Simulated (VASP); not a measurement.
# Ta6F in VASP: notebook

The runs below take Ta6F through single point, with LDA.

All numbers are computed with VASP 6.6.1; they aren't measurements. Logs are shortened: lines on timing, memory, paths and dates and some standing lists are left out, and cuts for length are marked.

## (1) The cell of the first run

The cell holds a slab with vacuum, 7 atoms: a = 4.600 Å, b = 4.600 Å, c = 21.402 Å, α = 90.00°, β = 90.00°, γ = 120.00°.

## (2) Single point, LDA, collinear spin

INCAR

```
PREC = Accurate
ENCUT = 520
EDIFF = 1E-7
ISMEAR = 0
SIGMA = 0.1
LREAL = F
LASPH = T
NELM = 150
ALGO = Normal
ISIF = 2
LWAVE = F
LCHARG = F
ISPIN = 2
MAGMOM = 0 0 0 0 0 0 1
LORBIT = 11
LMAXMIX = 4
LDIPOL = T
IDIPOL = 3
DIPOL = 0.5 0.5 0.315
NBANDS = 50
```

KPOINTS

```
Automatic mesh
0
Gamma
  6 6 1
```

POSCAR

```
Ta6F
1.0
    4.6002247516      0.0000000000      0.0000000000
   -2.3001123758      3.9839114980      0.0000000000
    0.0000000000      0.0000000000     21.4017722141
Ta F
6 1
Direct
    0.6666666667      0.3333333333      0.1869004099
    0.3333333333      0.6666666667      0.2307760729
    0.0000000000      0.0000000000      0.2746517360
    0.6666666667      0.3333333333      0.3157775353
    0.3333333333      0.6666666667      0.3543568624
    0.0000000000      0.0000000000      0.3925736677
    0.2222222222     -0.2222222222      0.4533163010
```

Potentials or basis: VASP PAW LDA potentials, release 64 (Ta_pv, F).

Run with:

```bash
$ cat potpaw_LDA.64/Ta_pv/POTCAR potpaw_LDA.64/F/POTCAR > POTCAR
$ mpirun -np 1 vasp_std > vasp.out
```

OUTCAR:

```text
PREC = Accurate
   ENCUT = 520
   EDIFF = 1E-7
   ISMEAR = 0
   LREAL = F
   LASPH = T
   NELM = 150
   ISIF = 2
   ISPIN = 2
   LORBIT = 11

 ion  position               nearest neighbor table
   1  0.667  0.333  0.187-   4 2.76   2 2.82   2 2.82   2 2.82   3 3.25   3 3.25   3 3.25
   2  0.333  0.667  0.231-   5 2.64   1 2.82   1 2.82   3 2.82   1 2.82   3 2.82   3 2.82   4 3.22
                             4 3.22   4 3.22
   3  0.000  0.000  0.275-   6 2.52   4 2.80   4 2.80   4 2.80   2 2.82   2 2.82   2 2.82   5 3.16
                             5 3.16   5 3.16   1 3.25   1 3.25   1 3.25
   4  0.667  0.333  0.316-   1 2.76   5 2.78   5 2.78   5 2.78   3 2.80   3 2.80   3 2.80   6 3.12
                             6 3.12   6 3.12   2 3.22   2 3.22   2 3.22
   5  0.333  0.667  0.354-   7 2.30   2 2.64   6 2.78   6 2.78   6 2.78   4 2.78   4 2.78   4 2.78
                             3 3.16   3 3.16   3 3.16
   6  0.000  0.000  0.393-   7 2.20   3 2.52   5 2.78   5 2.78   5 2.78   4 3.12   4 3.12   4 3.12

   7  0.222  0.778  0.453-   6 2.20   5 2.30

  LATTYP: Found a hexagonal cell.
 ALAT       =     4.6002247516
 C/A-ratio  =     4.6523318685

  Lattice vectors:

 A1 = (   4.6002247516,   0.0000000000,   0.0000000000)
 A2 = (  -2.3001123758,   3.9839114980,   0.0000000000)
 A3 = (   0.0000000000,   0.0000000000,  21.4017722141)

Analysis of symmetry for initial positions (statically):
=====================================================================
 Subroutine PRICEL returns:
 Original cell was already a primitive cell.

 Routine SETGRP: Setting up the symmetry group for a
 hexagonal supercell.

 Subroutine GETGRP returns: Found  2 space group operations
 (whereof  2 operations were pure point group operations)
 out of a pool of 24 trial point group operations.

The static configuration has the point symmetry C_1h.

Analysis of symmetry for dynamics (positions and initial velocities):
=====================================================================
 Subroutine PRICEL returns:
 Original cell was already a primitive cell.

 Routine SETGRP: Setting up the symmetry group for a
 hexagonal supercell.

 Subroutine GETGRP returns: Found  2 space group operations
 (whereof  2 operations were pure point group operations)
 out of a pool of 24 trial point group operations.

The dynamic configuration has the point symmetry C_1h.

Analysis of structural, dynamic, and magnetic symmetry:
=====================================================================
[... 156 lines left out ...]
  ---------------------------------------------------
  free energy    TOTEN  =       -76.14331875 eV

  energy without entropy =      -76.09542363  energy(sigma->0) =      -76.11937119

 E-fermi :  -1.4255     XC(G=0):  -4.6669

 val. band max:       -1.4284808956   @ k =  -0.1667   0.5000   0.0000
 cond. band min:      -1.4107582952   @ k =  -0.3333   0.3333   0.0000
 fundamental gap:      0.0177226004
 Fermi energy:        -1.4254912647

 spin component 1

 k-point     1 :       0.0000    0.0000    0.0000
  band No.  band energies     occupation
      1     -36.0401      1.00000
      2     -35.8505      1.00000
      3     -35.7516      1.00000
      4     -35.6793      1.00000
      5     -35.6128      1.00000
      6     -35.5988      1.00000
[... 652 lines left out ...]
     47       1.3330      0.00000
     48       1.8672      0.00000
 Fermi energy:        -1.4254912647

 spin component 2

 k-point     1 :       0.0000    0.0000    0.0000
  band No.  band energies     occupation
      1     -36.0401      1.00000
      2     -35.8505      1.00000
      3     -35.7516      1.00000
      4     -35.6793      1.00000
      5     -35.6128      1.00000
      6     -35.5988      1.00000
[... 652 lines left out ...]
     47       1.3330      0.00000
     48       1.8672      0.00000
 [bands above 48 left out]

------------------------ aborting loop because EDIFF is reached ----------------------------------------

 vacuum level on the upper side and lower side of the slab       (xc-potential included)         0.550        -0.737

  FORCE on cell =-STRESS in cart. coord.  units (eV):
  Direction    XX          YY          ZZ          XY          YZ          ZX
  --------------------------------------------------------------------------------------
  -------------------------------------------------------------------------------------
  Total       -5.2987279     -4.9095243     -2.6243466      0.3370603      0.2556710     -0.4428351
  in kB      -21.6443095    -20.0544854    -10.7199633      1.3768280      1.0443680     -1.8088982
  external PRESSURE =     -17.4729194 kB  Pullay stress =       0.0000000 kB

 VOLUME and BASIS-vectors are now :
 -----------------------------------------------------------------------------
  energy-cutoff  :      520.00
  volume of cell :      392.23
      direct lattice vectors                 reciprocal lattice vectors
     4.600224752  0.000000000  0.000000000     0.217380683  0.125504796  0.000000000
    -2.300112376  3.983911498  0.000000000     0.000000000  0.251009592  0.000000000
     0.000000000  0.000000000 21.401772214     0.000000000  0.000000000  0.046725102

 POSITION                                       TOTAL-FORCE (eV/Angst)
 -----------------------------------------------------------------------------------
      2.30011      1.32797      4.00000         0.057520     -0.033209      2.004494
     -0.00000      2.65594      4.93902        -0.007482      0.004320     -0.712014
      0.00000      0.00000      5.87803        -0.073554      0.042466     -2.395058
      2.30011      1.32797      6.75820        -0.112253      0.064809     -0.479411
     -0.00000      2.65594      7.58386        -0.278427      0.160750      1.608331
      0.00000      0.00000      8.40177         1.040096     -0.600500      1.292334
     -0.76670      3.09860      9.70177        -0.625901      0.361364     -1.318675
 -----------------------------------------------------------------------------------
    total drift:                                0.000115     -0.000066      0.000215

  FREE ENERGIE OF THE ION-ELECTRON SYSTEM (eV)
  ---------------------------------------------------
  free  energy   TOTEN  =       -76.1433187482 eV

  energy  without entropy=      -76.0954236305  energy(sigma->0) =      -76.11937119

 vacuum level on the upper side and lower side of the slab         3.570         2.247

 total charge

# of ion       s       p       d       tot
------------------------------------------
    1        0.396   6.012   2.423   8.831
    2        0.400   6.108   2.572   9.080
    3        0.391   6.175   2.509   9.074
    4        0.383   6.184   2.458   9.025
    5        0.390   6.155   2.546   9.091
    6        0.401   6.072   2.465   8.938
    7        1.732   4.286   0.000   6.019
--------------------------------------------------
tot          4.093  40.993  14.973  60.058

 magnetization (x)

# of ion       s       p       d       tot
------------------------------------------
    1        0.000   0.000   0.000   0.000
    2       -0.000   0.000   0.000   0.000
    3       -0.000  -0.000  -0.000  -0.000
    4       -0.000   0.000  -0.000  -0.000
    5        0.000   0.000  -0.000  -0.000
    6        0.000  -0.000  -0.000  -0.000
    7        0.000   0.000   0.000   0.000
--------------------------------------------------
tot          0.000   0.000   0.000   0.000
```

stdout:

```text
POSCAR found type information on POSCAR TaF
 POSCAR found :  2 types and       7 ions
 scaLAPACK will be used
 LDA part: xc-table for (Slater(with rela. corr.)+CA(PZ))
 , standard interpolation
 POSCAR, INCAR and KPOINTS ok, starting setup
 FFT: planning ... GRIDC
 FFT: planning ... GRID_SOFT
 FFT: planning ... GRID
 WAVECAR not read
 entering main loop
```

Wall time 34 min (1 thread of AMD EPYC (Zen 3), shared host); peak memory 0.61 GiB.

What came out:

```
Free energy                                           : -76.1433 eV
Largest force                                         : 2.397 eV/Å
Net moment                                            : 0.00 μB per cell
Valence electrons inside the program's atomic spheres : Ta 8.83, 9.08, 9.07, 9.03, 9.09, 8.94; F 6.02
```

Forces on the atoms (eV/Å):
```
Ta   0.058 -0.033  2.004
Ta  -0.007  0.004 -0.712
Ta  -0.074  0.042 -2.395
Ta  -0.112  0.065 -0.479
Ta  -0.278  0.161  1.608
Ta   1.040 -0.601  1.292
F   -0.626  0.361 -1.319
```

Caveat: spin-orbit coupling is left out, which moves the levels of the heavy elements.

## (3) Single point, LDA, collinear spin

Edit INCAR of step 2 so:

```diff
@@ -8,3 +8,3 @@
 NELM = 150
-ALGO = Normal
+ALGO = Fast
 ISIF = 2
```

KPOINTS is that of step 2.

POSCAR is that of step 2.

Potentials or basis: VASP PAW LDA potentials, release 64 (Ta_pv, F).

Run with:

```bash
$ cat potpaw_LDA.64/Ta_pv/POTCAR potpaw_LDA.64/F/POTCAR > POTCAR
$ mpirun -np 1 vasp_std > vasp.out
```

It took 34 min on 1 thread of Oxide Virtual Turin-like, shared host; peak memory 0.59 GiB.

It converged, with:

* Free energy: -76.1433 eV
* Largest force: 2.397 eV/Å
* Net moment: 0.00 μB per cell
* Valence electrons inside the program's atomic spheres: Ta 8.83, 9.08, 9.07, 9.03, 9.09, 8.94; F 6.02

Forces on the atoms (eV/Å):
```
Ta   0.058 -0.033  2.005
Ta  -0.007  0.004 -0.712
Ta  -0.074  0.042 -2.395
Ta  -0.112  0.065 -0.479
Ta  -0.278  0.161  1.608
Ta   1.040 -0.600  1.292
F   -0.626  0.361 -1.319
```

Levels at points of the mesh, in eV from the Fermi level:
Spin up:
```tsv
k point	band 35	band 36	band 37	band 38	band 39	band 40
(0.00, 0.00, 0.00)	-0.67	-0.28	-0.19	0.20	0.31	0.32
(0.50, 0.00, 0.00)	-0.81	-0.28	0.06	0.38	0.57	1.02
(0.50, 0.50, 0.00)	-0.81	-0.31	-0.19	0.36	0.58	1.16
```
Spin down:
| k point | band 33 | band 34 | band 35 | band 36 | band 37 | band 38 | band 39 | band 40 | band 41 | band 42 |
| --- | --- | --- | --- | --- | --- | --- | --- | --- | --- | --- |
| (0.00, 0.00, 0.00) | -0.94 | -0.75 | -0.67 | -0.28 | -0.19 | 0.20 | 0.31 | 0.32 | 1.00 | 2.45 |
| (0.50, 0.00, 0.00) | -1.14 | -0.93 | -0.81 | -0.28 | 0.06 | 0.38 | 0.57 | 1.02 | 1.25 | 1.68 |
| (0.50, 0.50, 0.00) | -1.30 | -1.01 | -0.81 | -0.31 | -0.19 | 0.36 | 0.58 | 1.16 | 1.33 | 1.84 |

Caveat: spin-orbit coupling is left out, which moves the levels of the heavy elements.
